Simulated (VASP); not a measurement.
# Re2Au (P6_3/mmc) in VASP: notebook

The runs below take Re2Au through single point, with PBE.

All numbers are computed with VASP 6.6.1; they aren't measurements. Logs are shortened: lines on timing, memory, paths and dates and some standing lists are left out, and cuts for length are marked.

## Step 1: The cell of the first run

The structure is hexagonal, space group P6_3/mmc (No. 194). Conventional cell: a = 2.973 Å, b = 2.973 Å, c = 11.565 Å, α = 90.00°, β = 90.00°, γ = 120.00°. Re (site symmetry 3m) has 3 Au at 2.23 Å and 7 Re at 2.83 to 2.97 Å within 3.0 Å. Au (site symmetry -6m2) has 6 Re at 2.23 Å and 6 Au at 2.97 Å within 3.0 Å.

## Step 2: Single point, PBE

The input, INCAR:

```
SYSTEM = Re2Au
PREC = Accurate ; ENCUT = 520
EDIFF = 1E-6 ; ISMEAR = 0
SIGMA = 0.1 ; LREAL = .False.
LASPH = .True. ; NELM = 100
ALGO = Fast ; ISIF = 2
LWAVE = .False. ; LCHARG = .True.
GGA = PE ; LELF = .True.
LVHAR = .True. ; NBANDS = 34
```

The input, KPOINTS:

```
regular mesh
0
Gamma
  6 6 2
  0 0 0
```

The input, POSCAR:

```
Re2Au
1.0
    2.9733541514      0.0000000000      0.0000000000
   -1.4866770757      2.5750002296      0.0000000000
    0.0000000000      0.0000000000     11.5651283673
Re Au
4 2
Direct
    0.3333333333      0.6666666667      0.6275000000
    0.6666666667      0.3333333333      0.1275000000
    0.3333333333      0.6666666667      0.8725000000
    0.6666666667      0.3333333333      0.3725000000
    0.3333333333      0.6666666667      0.2500000000
    0.6666666667      0.3333333333      0.7500000000
```

Potentials or basis: VASP PAW PBE potentials, release 64 (Re, Au).

Command:

```
> cat potpaw_PBE.64/Re/POTCAR potpaw_PBE.64/Au/POTCAR > POTCAR
> mpirun -np 1 vasp_std > vasp.out
```

OUTCAR:

```text
SYSTEM = Re2Au
   PREC = Accurate
   ENCUT = 520
   EDIFF = 1E-6
   ISMEAR = 0
   LREAL = .False.
   LASPH = .True.
   NELM = 100
   ISIF = 2
   GGA = PE

 ion  position               nearest neighbor table
   1  0.333  0.667  0.627-   6 2.23   6 2.23   6 2.23   3 2.83   4 3.41   4 3.41   4 3.41
   2  0.667  0.333  0.127-   5 2.23   5 2.23   5 2.23   4 2.83   3 3.41   3 3.41   3 3.41
   3  0.333  0.667  0.873-   6 2.23   6 2.23   6 2.23   1 2.83   2 3.41   2 3.41   2 3.41
   4  0.667  0.333  0.373-   5 2.23   5 2.23   5 2.23   2 2.83   1 3.41   1 3.41   1 3.41
   5  0.333  0.667  0.250-   2 2.23   4 2.23   2 2.23   4 2.23   2 2.23   4 2.23
   6  0.667  0.333  0.750-   1 2.23   3 2.23   1 2.23   3 2.23   1 2.23   3 2.23

  LATTYP: Found a hexagonal cell.
 ALAT       =     2.9733541514
 C/A-ratio  =     3.8895899306

  Lattice vectors:

 A1 = (   2.9733541514,   0.0000000000,   0.0000000000)
 A2 = (  -1.4866770757,   2.5750002296,   0.0000000000)
 A3 = (   0.0000000000,   0.0000000000,  11.5651283673)

Analysis of symmetry for initial positions (statically):
=====================================================================
 Subroutine PRICEL returns:
 Original cell was already a primitive cell.

 Routine SETGRP: Setting up the symmetry group for a
 hexagonal supercell.

 Subroutine GETGRP returns: Found 24 space group operations
 (whereof 12 operations were pure point group operations)
 out of a pool of 24 trial point group operations.

The static configuration has the point symmetry D_3d.
 The point group associated with its full space group is D_6h.

Analysis of symmetry for dynamics (positions and initial velocities):
=====================================================================
 Subroutine PRICEL returns:
 Original cell was already a primitive cell.

 Routine SETGRP: Setting up the symmetry group for a
 hexagonal supercell.

 Subroutine GETGRP returns: Found 24 space group operations
 (whereof 12 operations were pure point group operations)
 out of a pool of 24 trial point group operations.

The dynamic configuration has the point symmetry D_3d.
 The point group associated with its full space group is D_6h.

 Subroutine INISYM returns: Found 24 space group operations
 (whereof 12 operations are pure point group operations),
 and found     1 'primitive' translations

----------------------------------------------------------------------------------------

                                     Primitive cell

  volume of cell :      88.5471

  direct lattice vectors                    reciprocal lattice vectors
     2.973354151  0.000000000  0.000000000     0.336320515  0.194174740  0.000000000
    -1.486677076  2.575000230  0.000000000     0.000000000  0.388349480  0.000000000
     0.000000000  0.000000000 11.565128367     0.000000000  0.000000000  0.086466831

  length of vectors
     2.973354151  2.973354151 11.565128367     0.388349480  0.388349480  0.086466831

  position of ions in fractional coordinates (direct lattice)
     0.333333333  0.666666667  0.627500000
     0.666666667  0.333333333  0.127500000
     0.333333333  0.666666667  0.872500000
     0.666666667  0.333333333  0.372500000
     0.333333333  0.666666667  0.250000000
     0.666666667  0.333333333  0.750000000

  ion indices of the primitive-cell ions
   primitive index   ion index
                 1           1
                 2           2
                 3           3
                 4           4
                 5           5
                 6           6

----------------------------------------------------------------------------------------

 KPOINTS: regular mesh

Automatic generation of k-mesh.
 Grid dimensions read from file:
 generate k-points for:    6    6    2

 Generating k-lattice:

  Cartesian coordinates                     Fractional coordinates (reciprocal lattice)
     0.056053419  0.032362457  0.000000000     0.166666667  0.000000000  0.000000000
     0.000000000  0.064724913  0.000000000     0.000000000  0.166666667  0.000000000
     0.000000000  0.000000000  0.043233415     0.000000000  0.000000000  0.500000000

  Length of vectors
     0.064724913  0.064724913  0.043233415

  Shift w.r.t. Gamma in fractional coordinates (k-lattice)
     0.000000000  0.000000000  0.000000000

 Subroutine IBZKPT returns following result:
 ===========================================

 Found     14 irreducible k-points:

 Following reciprocal coordinates:
            Coordinates               Weight
  0.000000  0.000000  0.000000      1.000000
  0.166667 -0.000000  0.000000      6.000000
  0.333333 -0.000000  0.000000      6.000000
  0.500000 -0.000000  0.000000      3.000000
  0.166667  0.166667  0.000000      6.000000
  0.333333  0.166667  0.000000     12.000000
  0.333333  0.333333  0.000000      2.000000
  0.000000  0.000000  0.500000      1.000000
  0.166667 -0.000000  0.500000      6.000000
  0.333333 -0.000000  0.500000      6.000000
  0.500000 -0.000000  0.500000      3.000000
  0.166667  0.166667  0.500000      6.000000
  0.333333  0.166667  0.500000     12.000000
  0.333333  0.333333  0.500000      2.000000
   k-points           NKPTS =     14   k-points in BZ     NKDIM =     14   number of bands    NBANDS=     34
   number of dos      NEDOS =    301   number of ions     NIONS =      6
   total plane-waves  NPLWV =  51840
   dimension x,y,z NGX =    24 NGY =   24 NGZ =   90
   dimension x,y,z NGXF=    48 NGYF=   48 NGZF=  180
   ions per type =               4   2
   NGX,Y,Z   is equivalent  to a cutoff of  13.42, 13.42, 12.94 a.u.
   NGXF,Y,Z  is equivalent  to a cutoff of  26.84, 26.84, 25.87 a.u.
 SYSTEM =  Re2Au
   PREC   = accura    normal or accurate (medium, high low for compatibility)
   ISTART =      0    job   : 0-new  1-cont  2-samecut
   ICHARG =      2    charge: 1-file 2-atom 10-const
   ISPIN  =      1    spin polarized calculation?
   LNONCOLLINEAR =      F non collinear calculations
   LSORBIT =      F    spin-orbit coupling
   LASPH  =      T    aspherical Exc in radial PAW
   ENCUT  =  520.0 eV  38.22 Ry    6.18 a.u.   5.53  5.53 21.50*2*pi/ulx,y,z
   NELM   =    100;   NELMIN=  2; NELMDL= -5     # of ELM steps
   EDIFF  = 0.1E-05   stopping-criterion for ELM
   LREAL  =      F    real-space projection
   EDIFFG = 0.1E-04   stopping-criterion for IOM
   NSW    =      0    number of steps for IOM
   IBRION =     -1    ionic relax: 0-MD 1-quasi-New 2-CG
   NFREE  =      0    steps in history (QN), initial steepest desc. (CG)
   ISIF   =      2    stress and relaxation
   ISYM   =      2    0-nonsym 1-usesym 2-fastsym
   POTIM  = 0.5000    time-step for ionic-motion
   TEBEG  =    0.0;   TEEND  =   0.0 temperature during run
   PSTRESS=    0.0 pullay stress
   NELECT =      50.0000    total number of electrons
   NUPDOWN=      -1.0000    fix difference up-down
   EMIN   =  10.00;   EMAX   =-10.00  energy-range for DOS
   EFERMI =   0.00;   METHOD = LEGACY
   ISMEAR =     0;   SIGMA  =   0.10  broadening in eV -4-tet -1-fermi 0-gaus
   EFERMI_NEDOS =   21; number of points for ismear=-14 and -15
   IALGO  =     68    algorithm
   IMIX   =      4    mixing-type and parameters
     AMIX     =   0.40;   BMIX     =  1.00
     AMIX_MAG =   1.60;   BMIX_MAG =  1.00
  volume/ion in A,a.u.               =      14.76        99.59
  Fermi-wavevector in a.u.,A,eV,Ry     =   1.353132  2.557048 24.911794  1.830965
  Thomas-Fermi vector in A             =   2.480413
   LORBIT       =      0    0 simple, 1 ext, 2 COOP (PROOUT), +10 PAW based schemes
   GGA     = PE    functional components
   LHFCALC =     F    Hartree Fock is set to
   AEXX    =    0.0000 exact exchange contribution
   IVDW    =     0    specifies the selected vdW correction
   LEPSILON=     F    determine dielectric tensor
   LRPA    =     F    only Hartree local field effects (RPA)
 non-spin polarized calculation
 RMM-DIIS sequential band-by-band and
 Gauss-broadening in eV      SIGMA  =   0.10
  energy-cutoff  :      520.00
  volume of cell :       88.55
 maximum number of plane-waves:      2432
 NGX is ok and might be reduce to    24

 number of electron      49.9999999 magnetization

 Free energy of the ion-electron system (eV)
  ---------------------------------------------------
  ext. energy  EPLUGINS =         0.00000000
  ---------------------------------------------------
  free energy    TOTEN  =       -27.86617273 eV

  energy without entropy =      -27.84328894  energy(sigma->0) =      -27.85473084

 E-fermi :   9.8429     XC(G=0): -13.3732

 val. band max:        9.8070294511   @ k =   0.3333   0.1667   0.5000
 cond. band min:      10.0274988827   @ k =   0.3333  -0.0000   0.0000
 fundamental gap:      0.2204694316
 Fermi energy:         9.8429362393

 k-point     1 :       0.0000    0.0000    0.0000
  band No.  band energies     occupation
      1      -2.3449      2.00000
      2      -2.0965      2.00000
      3      -0.7998      2.00000
      4      -0.6911      2.00000
      5      -0.0159      2.00000
      6      -0.0159      2.00000
[... 26 lines left out ...]
     33      12.8239      0.00000
     34      12.9169      0.00000

 k-point     2 :       0.1667   -0.0000    0.0000
  band No.  band energies     occupation
      1      -1.6550      2.00000
      2      -1.5252      2.00000
      3      -0.4535      2.00000
      4      -0.4023      2.00000
      5      -0.0081      2.00000
      6       0.0080      2.00000
[... 26 lines left out ...]
     33      13.2033      0.00000
     34      13.4212      0.00000

 k-point     3 :       0.3333   -0.0000    0.0000
  band No.  band energies     occupation
      1      -1.4279      2.00000
      2      -1.3781      2.00000
      3      -0.0767      2.00000
      4       0.0346      2.00000
      5       0.6479      2.00000
      6       0.6626      2.00000
[... 26 lines left out ...]
     33      13.3023      0.00000
     34      13.6681      0.00000
[... 334 lines left out ...]
 k-point    13 :       0.3333    0.1667    0.5000
  band No.  band energies     occupation
      1      -0.8903      2.00000
      2      -0.8903      2.00000
      3       0.0565      2.00000
      4       0.0565      2.00000
      5       0.8281      2.00000
      6       0.8281      2.00000
[... 26 lines left out ...]
     33      14.3560      0.00000
     34      15.2297      0.00000

 k-point    14 :       0.3333    0.3333    0.5000
  band No.  band energies     occupation
      1      -0.0207      2.00000
      2      -0.0207      2.00000
      3       0.3531      2.00000
      4       0.3531      2.00000
      5       0.5090      2.00000
      6       0.5090      2.00000
[... 26 lines left out ...]
     33      15.1372      0.00000
     34      15.9373      0.00000

------------------------ aborting loop because EDIFF is reached ----------------------------------------

  FORCE on cell =-STRESS in cart. coord.  units (eV):
  Direction    XX          YY          ZZ          XY          YZ          ZX
  --------------------------------------------------------------------------------------
  -------------------------------------------------------------------------------------
  Total       77.1465169     77.1465169     86.4765403      0.0000000      0.0000000     -0.0000000
  in kB     1395.8943048   1395.8943048   1564.7123798      0.0000000      0.0000000     -0.0000000
  external PRESSURE =    1452.1669965 kB  Pullay stress =       0.0000000 kB

 VOLUME and BASIS-vectors are now :
 -----------------------------------------------------------------------------
  energy-cutoff  :      520.00
  volume of cell :       88.55
      direct lattice vectors                 reciprocal lattice vectors
     2.973354151  0.000000000  0.000000000     0.336320515  0.194174740  0.000000000
    -1.486677076  2.575000230  0.000000000     0.000000000  0.388349480  0.000000000
     0.000000000  0.000000000 11.565128367     0.000000000  0.000000000  0.086466831

 POSITION                                       TOTAL-FORCE (eV/Angst)
 -----------------------------------------------------------------------------------
     -0.00000      1.71667      7.25712        -0.000000     -0.000000    -18.855479
      1.48668      0.85833      1.47455         0.000000      0.000000    -18.855479
     -0.00000      1.71667     10.09057        -0.000000     -0.000000     18.855479
      1.48668      0.85833      4.30801         0.000000     -0.000000     18.855479
     -0.00000      1.71667      2.89128         0.000000      0.000000      0.000000
      1.48668      0.85833      8.67385        -0.000000     -0.000000      0.000000
 -----------------------------------------------------------------------------------
    total drift:                               -0.000000      0.000000     -0.000000

  FREE ENERGIE OF THE ION-ELECTRON SYSTEM (eV)
  ---------------------------------------------------
  free  energy   TOTEN  =       -27.8661727285 eV

  energy  without entropy=      -27.8432889427  energy(sigma->0) =      -27.85473084
```

Wall time 2.5 min (1 thread of Oxide Virtual Turin-like, shared host); peak memory 0.19 GiB.

What came out:

```yaml
Free_energy: -27.8662 eV
Pressure: 145.2 GPa
Largest_force: 18.855 eV/Å
Band_gap_on_the_k_mesh: zero (bands 25 and 26 overlap by 2.12 eV)
```

Forces on the atoms (eV/Å):
```
Re    0.000   0.000 -18.855
Re    0.000   0.000 -18.855
Re    0.000   0.000  18.855
Re    0.000   0.000  18.855
Au    0.000   0.000   0.000
Au    0.000   0.000   0.000
```

Caveat: the k points lie up to 0.41 Å⁻¹ apart, too coarse for converged energies and pressures of a metal; spin-orbit coupling is left out, which moves the levels of the heavy elements; forces of over 1 eV/Å act on the atoms, so gaps and moduli don't describe the material at rest.

## Step 3: Single point, PBE

This run uses another cell than the first one, of 15.82 Å³/atom.

The input, INCAR:

```
  PREC = Accurate
  ENCUT = 520
  EDIFF = 1E-7
  ISMEAR = 0
  SIGMA = 0.1
  LREAL = F
  LASPH = T
  NELM = 80
  ALGO = Normal
  ISIF = 2
  LWAVE = F
  LCHARG = T
  GGA = PE
  LELF = T
  LVHAR = T
  NBANDS = 34
```

The input, KPOINTS:

```
regular mesh
0
Gamma
  6 6 2
```

The input, POSCAR:

```
Re2Au
1.0
    2.8170721221      0.0000000000      0.0000000000
   -1.4085360610      2.4396560220      0.0000000000
    0.0000000000      0.0000000000     13.8142298859
Re Au
4 2
Direct
    0.3333333333      0.6666666667      0.5741161603
    0.6666666667      0.3333333333      0.0741161603
    0.3333333333      0.6666666667      0.9258838397
    0.6666666667      0.3333333333      0.4258838397
    0.3333333333      0.6666666667      0.2500000000
    0.6666666667      0.3333333333      0.7500000000
```

Potentials or basis: VASP PAW PBE potentials, release 64 (Re, Au).

Command:

```
> cat potpaw_PBE.64/Re/POTCAR potpaw_PBE.64/Au/POTCAR > POTCAR
> mpirun -np 1 vasp_std > vasp.out
```

Wall time 2.9 min (1 thread of Oxide Virtual Turin-like, shared host); peak memory 0.21 GiB.

Results (log left out):

```
Free energy            : -55.2677 eV
Pressure               : -0.6 GPa
Largest force          : 0.096 eV/Å
Band gap on the k mesh : zero (bands 25 and 26 overlap by 3.10 eV)
```

Forces in eV/Å, atoms in the order of the input:
```
Re   0.000  0.000 -0.096
Re   0.000  0.000 -0.096
Re   0.000  0.000  0.096
Re   0.000  0.000  0.096
Au   0.000  0.000  0.000
Au   0.000  0.000  0.000
```

Stress tensor (GPa, compression positive):
```
-0.59  0.00  0.00
 0.00 -0.59  0.00
 0.00  0.00 -0.74
```

Levels at points of the mesh, in eV from the Fermi level:
| k point | band 21 | band 22 | band 23 | band 24 | band 25 | band 26 | band 27 | band 28 |
| --- | --- | --- | --- | --- | --- | --- | --- | --- |
| (0.00, 0.00, 0.00) | -1.48 | -1.48 | -1.43 | -1.43 | -1.40 | -1.40 | -0.69 | 0.26 |
| (0.50, 0.00, 0.00) | -0.93 | -0.41 | 0.39 | 0.65 | 0.66 | 1.52 | 2.31 | 2.83 |
| (0.00, 0.00, 0.50) | -1.60 | -1.60 | -1.41 | -1.41 | -1.41 | -1.41 | -0.34 | -0.34 |
| (0.50, 0.00, 0.50) | -0.84 | -0.84 | 0.03 | 0.03 | 1.35 | 1.35 | 2.62 | 2.62 |

Caveat: the k points lie up to 0.43 Å⁻¹ apart, too coarse for converged energies and pressures of a metal; spin-orbit coupling is left out, which moves the levels of the heavy elements.

## Step 4: Single point, PBE

This run uses another cell than the first one, of 15.83 Å³/atom.

The input, INCAR:

```
SYSTEM = Re2Au
ALGO = Fast
EDIFF = 1E-6
ENCUT = 520
GGA = PE
ISIF = 2
ISMEAR = 0
LASPH = .TRUE.
LCHARG = .FALSE.
LREAL = .FALSE.
LWAVE = .FALSE.
NBANDS = 34
NELM = 100
PREC = Accurate
SIGMA = 0.1
```

The input, KPOINTS:

```
k-points
0
G
  18 18 4
  0 0 0
```

The input, POSCAR:

```
Re2Au
1.0
    2.8176166447      0.0000000000      0.0000000000
   -1.4088083223      2.4401275924      0.0000000000
    0.0000000000      0.0000000000     13.8178673591
Re Au
4 2
Direct
    0.3333333333      0.6666666667      0.5742569851
    0.6666666667      0.3333333333      0.0742569851
    0.3333333333      0.6666666667      0.9257430149
    0.6666666667      0.3333333333      0.4257430149
    0.3333333333      0.6666666667      0.2500000000
    0.6666666667      0.3333333333      0.7500000000
```

Command:

```
> cat potpaw_PBE.64/Re/POTCAR potpaw_PBE.64/Au/POTCAR > POTCAR
> mpirun -np 1 vasp_std > vasp.out
```

Run time: 15 min. Hardware: 1 thread of Oxide Virtual Turin-like, shared host; peak memory 0.42 GiB.

Results (log left out):

| Item | Value |
| --- | --- |
| Free energy | -55.1292 eV |
| Pressure | -0.6 GPa |
| Largest force | 0.096 eV/Å |
| Band gap on the k mesh | zero (bands 25 and 26 overlap by 3.08 eV) |

Forces in eV/Å, atoms in the order of the input:
```
Re   0.000  0.000 -0.096
Re   0.000  0.000 -0.096
Re   0.000  0.000  0.096
Re   0.000  0.000  0.096
Au   0.000  0.000  0.000
Au   0.000  0.000  0.000
```

Stress tensor (GPa, compression positive):
```
-0.53  0.00  0.00
 0.00 -0.53  0.00
 0.00  0.00 -0.73
```

Levels at points of the mesh, in eV from the Fermi level:
```csv
k point,band 21,band 22,band 23,band 24,band 25,band 26,band 27,band 28
"(0.00, 0.00, 0.00)",-1.38,-1.38,-1.34,-1.34,-1.31,-1.31,-0.62,0.34
"(0.50, 0.00, 0.00)",-0.83,-0.33,0.49,0.74,0.76,1.62,2.38,2.91
"(0.00, 0.00, 0.50)",-1.51,-1.51,-1.32,-1.32,-1.32,-1.32,-0.27,-0.27
"(0.50, 0.00, 0.50)",-0.74,-0.74,0.12,0.12,1.45,1.45,2.69,2.70
```

Caveat: spin-orbit coupling is left out, which moves the levels of the heavy elements.

## Step 5: Overview

```csv
cell,k mesh,gap on the mesh (eV),pressure (GPa),largest force (eV/Å)
"a = 2.973, b = 2.973, c = 11.565 Å, angles 90.0, 90.0, 120.0°, 6 atoms, atomic positions A",6 × 6 × 2,none,145.2,18.86
"a = 2.817, b = 2.817, c = 13.814 Å, angles 90.0, 90.0, 120.0°, 6 atoms, atomic positions B",6 × 6 × 2,none,-0.6,0.10
"a = 2.818, b = 2.818, c = 13.818 Å, angles 90.0, 90.0, 120.0°, 6 atoms, atomic positions C",18 × 18 × 4,none,-0.6,0.10
```

Alike in all rows: task single point; level PBE; potentials or basis VASP PAW PBE potentials, release 64 (Re, Au); no spin polarisation; cutoff (eV) 520; smearing gaussian 0.1 eV.

Caveats: some runs use coarse meshes; spin-orbit coupling is left out, which moves the levels of the heavy elements; forces of over 1 eV/Å act on the atoms, so gaps and moduli don't describe the material at rest (at least some runs).

Absolute energies hang on the potentials; compare differences alone.

The gap in the log of VASP goes by the Fermi energy; the results here count the filled bands.